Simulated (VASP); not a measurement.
A run of VASP 6.6.1 is set up as follows.

INCAR

```
PREC     = Accurate       # precision mode
ENCUT    = 600            # plane-wave cutoff, eV
EDIFF    = 1E-6           # SCF threshold, eV
ISMEAR   = 0              # smearing method
SIGMA    = 0.2            # smearing width, eV
LREAL    = False          # projectors in reciprocal space
LASPH    = True           # aspherical terms in the spheres
NELM     = 120            # most SCF steps
ALGO     = Normal         # electronic algorithm
ISIF     = 2              # what is computed and relaxed
LWAVE    = False          # write WAVECAR
LCHARG   = False          # write CHGCAR
GGA      = PE             # functional
NBANDS   = 22             # bands
GGA_COMPAT= False
```

Contents of KPOINTS:

```
regular mesh
0
Gamma
  4 4 4
```

Contents of POSCAR:

```
Si5N
1.0
    0.0000000000      3.4924837893      3.4924837893
    3.4924837893      0.0000000000      3.4924837893
    3.4924837893      3.4924837893      0.0000000000
Si N
5 1
Direct
    0.6256559408      0.6256559408      0.1230321776
    0.1230321776      0.6256559408      0.6256559408
    0.6256559408      0.1230321776      0.6256559408
    0.6256559408      0.6256559408      0.6256559408
    0.2500000000      0.2500000000      0.2500000000
    0.0000000000      0.0000000000      0.0000000000
```

Potentials or basis: VASP PAW PBE potentials, release 64 (Si, N).

The run is started by

```bash
$ cat potpaw_PBE.64/Si/POTCAR potpaw_PBE.64/N/POTCAR > POTCAR
$ mpirun -np 1 vasp_std > vasp.out
```

(1) Estimate the band gap on the k mesh.

(2) Predict the largest force.

(3) Predict the pressure.

Answers

(1) zero (an odd number of electrons rules out a gap without spin polarisation).

(2) 0.015 eV/Å.

(3) 0.1 GPa.

Caveat: the k points lie up to 0.39 Å⁻¹ apart, too coarse for converged energies and pressures of a metal; an odd number of electrons without spin polarisation forces a metal; a magnetic or distorted state may lie lower.

The PBE single point behind this (6 atoms in its input) took 21 s of wall time on one MPI rank of Intel Xeon 8481C. The host was shared, so the time is rough.
